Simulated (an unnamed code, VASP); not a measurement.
This is a calculation of GaP for VASP 6.6.1.

File INCAR:

```
PREC     = Accurate       # precision mode
ENCUT    = 520            # plane-wave cutoff, eV
EDIFF    = 1E-7           # SCF threshold, eV
ISMEAR   = -1             # smearing method
SIGMA    = 0.05           # smearing width, eV
LREAL    = False          # projectors in reciprocal space
LASPH    = True           # aspherical terms in the spheres
NELM     = 80             # most SCF steps
ALGO     = Normal         # electronic algorithm
ISIF     = 2              # what is computed and relaxed
LWAVE    = False          # write WAVECAR
LCHARG   = True           # write CHGCAR
GGA      = PE             # functional
LELF     = True           # ELF
LVHAR    = True         
NBANDS   = 16             # bands
```

Contents of KPOINTS:

```
Automatic mesh
0
Gamma
  8 8 8
```

File POSCAR:

```
GaP
1.0
    0.0000000000      2.7252500000      2.7252500000
    2.7252500000      0.0000000000      2.7252500000
    2.7252500000      2.7252500000      0.0000000000
Ga P
1 1
Direct
   -0.0013860000     -0.0157230000      0.0174070000
    0.7476240000      0.7471280000      0.7528140000
```

Potentials or basis: VASP PAW PBE potentials, release 64 (Ga_d, P).

The run is started by

```sh
$ cat potpaw_PBE.64/Ga_d/POTCAR potpaw_PBE.64/P/POTCAR > POTCAR
$ mpirun -np 1 vasp_std > vasp.out
```

Question: Translate it to the unnamed code. Potentials there: all-electron LAPW, scalar-relativistic.

Answer: As run (the cutoff follows the program's own potentials):

File input.yaml:

```yaml
crystal:
  lattice:
    - [0.0, 2.72525, 2.72525]
    - [2.72525, 0.0, 2.72525]
    - [2.72525, 2.72525, 0.0]
  atoms:
    - { symbol: Ga, position: [-0.001386, -0.015723, 0.017407] }
    - { symbol: P, position: [0.747624, 0.747128, 0.752814] }
kpoints:
  mp_grid: { grid: [8, 8, 8] }
scf:
  occupations: { method: fermi_dirac, width: 0.05 }
hamiltonian:
  xc: pbe
  pseudopotentials: { kind: all_electron, lapw: { basis_error: 0.001 } }
output:
  forces: true
  stress: true
  eigenvalues: true
  populations: true
```

Potentials or basis: all-electron LAPW, scalar-relativistic.

Run with:

```sh
$ dft run input.yaml --threads 1 --pin off --max-ram 3072MiB --backend cpu --events-out ev --progress --plain --runs-dir out
```

Both were run:

|  | VASP | unnamed code | unnamed code less VASP |
| --- | --- | --- | --- |
| gap on the k mesh at the Fermi level (eV) | 1.45 | 1.45 | +0.004 |
| least direct gap on the mesh (eV) | 1.68 | 1.68 | +0.004 |
| pressure (GPa) | 2.6 | 2.6 | +0.01 |
| traceless stress, the component that is largest in VASP (GPa) | -1.32 | -1.34 | -0.016 |
| rms of the force components (eV/Å) | 0.318 | 0.319 | +0.0018 |

Atom by atom the forces differ by 0.002 eV/Å (rms over components). The unnamed code ran all-electron here, and VASP with PAW potentials.

Time and hardware:

|  | VASP | unnamed code |
| --- | --- | --- |
| wall time | not given | 155 s |
| run on | 1 core | 1 thread |
| processor | Intel Xeon 8259CL | AMD EPYC 7R43 (Zen 3) |
| launch command | `mpirun -np 1 vasp_std > vasp.out` | `dft run input.yaml --threads 1 --pin off --max-ram 3072MiB --backend cpu --events-out ev --progress --plain --runs-dir out` |

Each run was timed once on a shared host, so it is rough. A time includes anything else that the run computed. The unnamed code was a development build. These times show the scale of the cost.
